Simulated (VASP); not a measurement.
# Al5Ga (P6/mmm) in VASP: single point with PBE

Aim: the single point of Al5Ga with PBE.

Program: VASP 6.6.1. These are calculated values, not measurements. Logs are shortened: lines on timing, memory, paths and dates and some standing lists are left out, and cuts for length are marked.

### Step 1. The cell of the first run

Symmetry: P6/mmm, No. 191, hexagonal system. Conventional cell: a = 5.419 Å, b = 5.419 Å, c = 4.534 Å, α = 90.00°, β = 90.00°, γ = 120.00°. Within 3.6 Å of Al (site symmetry -6m2) lie 9 Al at 2.75 to 3.13 Å and 3 Ga at 3.13 Å. Within 3.6 Å of Al (site symmetry mmm) lie 8 Al at 2.71 to 2.75 Å and 4 Ga at 3.53 Å. Ga (site symmetry 6/mmm) has 18 Al at 3.13 to 3.53 Å within 4.1 Å.

The cell was generated, and may not be a known phase.

### Step 2. Single point, PBE

INCAR reads:

```
SYSTEM = Al5Ga
PREC = Accurate ; ENCUT = 500
EDIFF = 1E-6 ; ISMEAR = 0
SIGMA = 0.2 ; LREAL = .False.
LASPH = .True. ; NELM = 120
ALGO = Normal ; ISIF = 2
LWAVE = .False. ; LCHARG = .False.
GGA = PE ; NBANDS = 23
GGA_COMPAT = .False.
```

KPOINTS reads:

```
regular mesh
0
Gamma
  4 4 4
  0 0 0
```

POSCAR reads:

```
Al5Ga
1.0
    5.4188524539      0.0000000000      0.0000000000
   -2.7094262270      4.6928638844      0.0000000000
    0.0000000000      0.0000000000      4.5339250875
Al Ga
5 1
Direct
    0.3333333333      0.6666666667      0.0000000000
    0.6666666667      0.3333333333      0.0000000000
    0.5000000000      0.0000000000      0.5000000000
    0.5000000000      0.5000000000      0.5000000000
    0.0000000000      0.5000000000      0.5000000000
    0.0000000000      0.0000000000      0.0000000000
```

Potentials or basis: VASP PAW PBE potentials, release 64 (Al, Ga_d).

Run with:

```
cat potpaw_PBE.64/Al/POTCAR potpaw_PBE.64/Ga_d/POTCAR > POTCAR
mpirun -np 1 vasp_std > vasp.out
```

OUTCAR:

```text
SYSTEM = Al5Ga
   PREC = Accurate
   ENCUT = 500
   EDIFF = 1E-6
   ISMEAR = 0
   LREAL = .False.
   LASPH = .True.
   NELM = 120
   ISIF = 2
   GGA = PE

 ion  position               nearest neighbor table
   1  0.333  0.667  0.000-   3 2.75   3 2.75   5 2.75   5 2.75   4 2.75   4 2.75   2 3.13   2 3.13
                             6 3.13   6 3.13   6 3.13   2 3.13
   2  0.667  0.333  0.000-   3 2.75   3 2.75   5 2.75   5 2.75   4 2.75   4 2.75   1 3.13   1 3.13
                             6 3.13   6 3.13   6 3.13   1 3.13
   3  0.500  0.000  0.500-   5 2.71   5 2.71   4 2.71   4 2.71   1 2.75   2 2.75   1 2.75   2 2.75

   4  0.500  0.500  0.500-   3 2.71   3 2.71   5 2.71   5 2.71   1 2.75   2 2.75   1 2.75   2 2.75

   5  0.000  0.500  0.500-   3 2.71   3 2.71   4 2.71   4 2.71   1 2.75   2 2.75   1 2.75   2 2.75

   6  0.000  0.000  0.000-   1 3.13   2 3.13   1 3.13   2 3.13   2 3.13   1 3.13

  LATTYP: Found a hexagonal cell.
 ALAT       =     5.4188524539
 C/A-ratio  =     0.8366946925

  Lattice vectors:

 A1 = (   5.4188524539,   0.0000000000,   0.0000000000)
 A2 = (  -2.7094262270,   4.6928638844,   0.0000000000)
 A3 = (   0.0000000000,   0.0000000000,   4.5339250875)

Analysis of symmetry for initial positions (statically):
=====================================================================
 Subroutine PRICEL returns:
 Original cell was already a primitive cell.

 Routine SETGRP: Setting up the symmetry group for a
 hexagonal supercell.

 Subroutine GETGRP returns: Found 24 space group operations
 (whereof 24 operations were pure point group operations)
 out of a pool of 24 trial point group operations.

The static configuration has the point symmetry D_6h.

Analysis of symmetry for dynamics (positions and initial velocities):
=====================================================================
 Subroutine PRICEL returns:
 Original cell was already a primitive cell.

 Routine SETGRP: Setting up the symmetry group for a
 hexagonal supercell.

 Subroutine GETGRP returns: Found 24 space group operations
 (whereof 24 operations were pure point group operations)
 out of a pool of 24 trial point group operations.

The dynamic configuration has the point symmetry D_6h.

 Subroutine INISYM returns: Found 24 space group operations
 (whereof 24 operations are pure point group operations),
 and found     1 'primitive' translations

----------------------------------------------------------------------------------------

                                     Primitive cell

  volume of cell :     115.2974

  direct lattice vectors                    reciprocal lattice vectors
     5.418852454  0.000000000  0.000000000     0.184540917  0.106544748  0.000000000
    -2.709426227  4.692863884  0.000000000     0.000000000  0.213089496  0.000000000
     0.000000000  0.000000000  4.533925088     0.000000000  0.000000000  0.220559445

  length of vectors
     5.418852454  5.418852454  4.533925088     0.213089496  0.213089496  0.220559445

  position of ions in fractional coordinates (direct lattice)
     0.333333333  0.666666667  0.000000000
     0.666666667  0.333333333  0.000000000
     0.500000000  0.000000000  0.500000000
     0.500000000  0.500000000  0.500000000
     0.000000000  0.500000000  0.500000000
     0.000000000  0.000000000  0.000000000

  ion indices of the primitive-cell ions
   primitive index   ion index
                 1           1
                 2           2
                 3           3
                 4           4
                 5           5
                 6           6

----------------------------------------------------------------------------------------

 KPOINTS: regular mesh

Automatic generation of k-mesh.
 Grid dimensions read from file:
 generate k-points for:    4    4    4

 Generating k-lattice:

  Cartesian coordinates                     Fractional coordinates (reciprocal lattice)
     0.046135229  0.026636187  0.000000000     0.250000000  0.000000000  0.000000000
     0.000000000  0.053272374  0.000000000     0.000000000  0.250000000  0.000000000
     0.000000000  0.000000000  0.055139861     0.000000000  0.000000000  0.250000000

  Length of vectors
     0.053272374  0.053272374  0.055139861

  Shift w.r.t. Gamma in fractional coordinates (k-lattice)
     0.000000000  0.000000000  0.000000000

 Subroutine IBZKPT returns following result:
 ===========================================

 Found     12 irreducible k-points:

 Following reciprocal coordinates:
            Coordinates               Weight
  0.000000  0.000000  0.000000      1.000000
  0.250000  0.000000  0.000000      6.000000
  0.500000  0.000000  0.000000      3.000000
  0.250000  0.250000  0.000000      6.000000
  0.000000  0.000000  0.250000      2.000000
  0.250000  0.000000  0.250000     12.000000
  0.500000  0.000000  0.250000      6.000000
  0.250000  0.250000  0.250000     12.000000
  0.000000  0.000000  0.500000      1.000000
  0.250000  0.000000  0.500000      6.000000
  0.500000  0.000000  0.500000      3.000000
  0.250000  0.250000  0.500000      6.000000
   k-points           NKPTS =     12   k-points in BZ     NKDIM =     12   number of bands    NBANDS=     23
   number of dos      NEDOS =    301   number of ions     NIONS =      6
   total plane-waves  NPLWV =  57600
   dimension x,y,z NGX =    40 NGY =   40 NGZ =   36
   dimension x,y,z NGXF=    80 NGYF=   80 NGZF=   72
   ions per type =               5   1
   NGX,Y,Z   is equivalent  to a cutoff of  12.27, 12.27, 13.20 a.u.
   NGXF,Y,Z  is equivalent  to a cutoff of  24.54, 24.54, 26.40 a.u.
 SYSTEM =  Al5Ga
   PREC   = accura    normal or accurate (medium, high low for compatibility)
   ISTART =      0    job   : 0-new  1-cont  2-samecut
   ICHARG =      2    charge: 1-file 2-atom 10-const
   ISPIN  =      1    spin polarized calculation?
   LNONCOLLINEAR =      F non collinear calculations
   LSORBIT =      F    spin-orbit coupling
   LASPH  =      T    aspherical Exc in radial PAW
   ENCUT  =  500.0 eV  36.75 Ry    6.06 a.u.   9.88  9.88  8.27*2*pi/ulx,y,z
   NELM   =    120;   NELMIN=  2; NELMDL= -5     # of ELM steps
   EDIFF  = 0.1E-05   stopping-criterion for ELM
   LREAL  =      F    real-space projection
   EDIFFG = 0.1E-04   stopping-criterion for IOM
   NSW    =      0    number of steps for IOM
   IBRION =     -1    ionic relax: 0-MD 1-quasi-New 2-CG
   NFREE  =      0    steps in history (QN), initial steepest desc. (CG)
   ISIF   =      2    stress and relaxation
   ISYM   =      2    0-nonsym 1-usesym 2-fastsym
   POTIM  = 0.5000    time-step for ionic-motion
   TEBEG  =    0.0;   TEEND  =   0.0 temperature during run
   PSTRESS=    0.0 pullay stress
   NELECT =      28.0000    total number of electrons
   NUPDOWN=      -1.0000    fix difference up-down
   EMIN   =  10.00;   EMAX   =-10.00  energy-range for DOS
   EFERMI =   0.00;   METHOD = LEGACY
   ISMEAR =     0;   SIGMA  =   0.20  broadening in eV -4-tet -1-fermi 0-gaus
   EFERMI_NEDOS =   21; number of points for ismear=-14 and -15
   IALGO  =     38    algorithm
   IMIX   =      4    mixing-type and parameters
     AMIX     =   0.40;   BMIX     =  1.00
     AMIX_MAG =   1.60;   BMIX_MAG =  1.00
  volume/ion in A,a.u.               =      19.22       129.68
  Fermi-wavevector in a.u.,A,eV,Ry     =   1.021381  1.930130 14.193849  1.043218
  Thomas-Fermi vector in A             =   2.155002
   LORBIT       =      0    0 simple, 1 ext, 2 COOP (PROOUT), +10 PAW based schemes
   GGA     = PE    functional components
   LHFCALC =     F    Hartree Fock is set to
   AEXX    =    0.0000 exact exchange contribution
   IVDW    =     0    specifies the selected vdW correction
   LEPSILON=     F    determine dielectric tensor
   LRPA    =     F    only Hartree local field effects (RPA)
 non-spin polarized calculation
 Gauss-broadening in eV      SIGMA  =   0.20
  energy-cutoff  :      500.00
  volume of cell :      115.30
 maximum number of plane-waves:      2945
 NGX is ok and might be reduce to    40
   NGX = 19   NGY = 19   NGZ = 17

 number of electron      28.0000000 magnetization

 Free energy of the ion-electron system (eV)
  ---------------------------------------------------
  ext. energy  EPLUGINS =         0.00000000
  ---------------------------------------------------
  free energy    TOTEN  =       -20.60388121 eV

  energy without entropy =      -20.54026878  energy(sigma->0) =      -20.57207499

 E-fermi :   6.0884     XC(G=0):  -9.7754

 val. band max:        6.0787028898   @ k =   0.2500   0.2500   0.5000
 cond. band min:       6.1058796294   @ k =   0.5000   0.0000   0.0000
 fundamental gap:      0.0271767396
 Fermi energy:         6.0883992783

 k-point     1 :       0.0000    0.0000    0.0000
  band No.  band energies     occupation
      1      -8.6552      2.00000
      2      -8.6372      2.00000
      3      -8.6372      2.00000
      4      -8.6252      2.00000
      5      -8.6252      2.00000
      6      -4.2163      2.00000
[... 15 lines left out ...]
     22       9.8619      0.00000
     23       9.8619      0.00000

 k-point     2 :       0.2500    0.0000    0.0000
  band No.  band energies     occupation
      1      -8.6542      2.00000
      2      -8.6377      2.00000
      3      -8.6373      2.00000
      4      -8.6257      2.00000
      5      -8.6238      2.00000
      6      -3.8216      2.00000
[... 15 lines left out ...]
     22      10.6370      0.00000
     23      10.9035      0.00000

 k-point     3 :       0.5000    0.0000    0.0000
  band No.  band energies     occupation
      1      -8.6532      2.00000
      2      -8.6381      2.00000
      3      -8.6374      2.00000
      4      -8.6261      2.00000
      5      -8.6223      2.00000
      6      -2.9182      2.00000
[... 15 lines left out ...]
     22      10.4981      0.00000
     23      11.5492      0.00000
[... 183 lines left out ...]
 k-point    11 :       0.5000    0.0000    0.5000
  band No.  band energies     occupation
      1      -8.6476      2.00000
      2      -8.6420      2.00000
      3      -8.6404      2.00000
      4      -8.6253      2.00000
      5      -8.6220      2.00000
      6      -1.4498      2.00000
[... 15 lines left out ...]
     22      11.3960      0.00000
     23      11.8836      0.00000

 k-point    12 :       0.2500    0.2500    0.5000
  band No.  band energies     occupation
      1      -8.6475      2.00000
      2      -8.6416      2.00000
      3      -8.6408      2.00000
      4      -8.6245      2.00000
      5      -8.6228      2.00000
      6      -1.5189      2.00000
[... 15 lines left out ...]
     22      12.1233      0.00000
     23      12.5732      0.00000

------------------------ aborting loop because EDIFF is reached ----------------------------------------

  FORCE on cell =-STRESS in cart. coord.  units (eV):
  Direction    XX          YY          ZZ          XY          YZ          ZX
  --------------------------------------------------------------------------------------
  -------------------------------------------------------------------------------------
  Total        0.0320604      0.0320604     -0.0498301     -0.0000000      0.0000000      0.0000000
  in kB        0.4455126      0.4455126     -0.6924409     -0.0000000      0.0000000      0.0000000
  external PRESSURE =       0.0661948 kB  Pullay stress =       0.0000000 kB

 VOLUME and BASIS-vectors are now :
 -----------------------------------------------------------------------------
  energy-cutoff  :      500.00
  volume of cell :      115.30
      direct lattice vectors                 reciprocal lattice vectors
     5.418852454  0.000000000  0.000000000     0.184540917  0.106544748  0.000000000
    -2.709426227  4.692863884  0.000000000     0.000000000  0.213089496  0.000000000
     0.000000000  0.000000000  4.533925088     0.000000000  0.000000000  0.220559445

 POSITION                                       TOTAL-FORCE (eV/Angst)
 -----------------------------------------------------------------------------------
     -0.00000      3.12858      0.00000        -0.000000      0.000000     -0.000000
      2.70943      1.56429      0.00000         0.000000      0.000000      0.000000
      2.70943      0.00000      2.26696        -0.000000      0.000000      0.000000
      1.35471      2.34643      2.26696        -0.000000      0.000000      0.000000
     -1.35471      2.34643      2.26696        -0.000000      0.000000      0.000000
      0.00000      0.00000      0.00000        -0.000000      0.000000      0.000000
 -----------------------------------------------------------------------------------
    total drift:                                0.000000     -0.000000      0.000000

  FREE ENERGIE OF THE ION-ELECTRON SYSTEM (eV)
  ---------------------------------------------------
  free  energy   TOTEN  =       -20.6038812094 eV

  energy  without entropy=      -20.5402687795  energy(sigma->0) =      -20.57207499
```

Wall time 26 s (1 thread of Intel Xeon 8481C, shared host); peak memory 0.23 GiB.

What came out:

* Free energy: -20.6039 eV
* Pressure: 0.0 GPa
* Band gap on the k mesh: zero (bands 14 and 15 overlap by 3.33 eV)

The gap in the log of VASP goes by the Fermi energy; the results here count the filled bands.